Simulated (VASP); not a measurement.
Cr:

```
Cr
1.0
    -1.39425    1.39425    1.39425
     1.39425   -1.39425    1.39425
     1.39425    1.39425   -1.39425
Cr
1
Cartesian
  0.0000 0.0000 0.0000
```

Base run:

| Quantity | Value |
| --- | --- |
| Program | VASP 6.6.1 |
| Functional | LDA |
| Potentials or basis | VASP PAW LDA potentials, release 64 (Cr_pv) |
| Cutoff | 500 eV |
| k mesh | 16 × 16 × 16 |
| Occupations | gaussian, width 0.3 eV |
| Spin | no spin polarisation |

Its results: band gap on the k mesh zero (bands 6 and 7 overlap by 3.70 eV); pressure 0.1 GPa.

Task: The run is repeated on the same cell with these changes: occupations from gaussian, width 0.3 eV to gaussian, width 1 eV. What comes out?

Result: Band gap on the k mesh zero (bands 6 and 7 overlap by 3.72 eV); pressure 4.4 GPa.

Caveats: so wide a smearing shifts energies and pressures; an empty level that is flat over the whole mesh can mark a ghost state of the potentials, or a narrow d or f band; the run has no spin polarisation; the cell stands under pressure (at least some runs).

Of two timed runs behind this (LDA single point), the shorter took 22 s of wall time and the longer 23 s, on one MPI rank of AMD EPYC 7R13. Launch command: `mpirun -np 1 vasp_std > vasp.out`. The machines were shared with other jobs, which can slow a run.
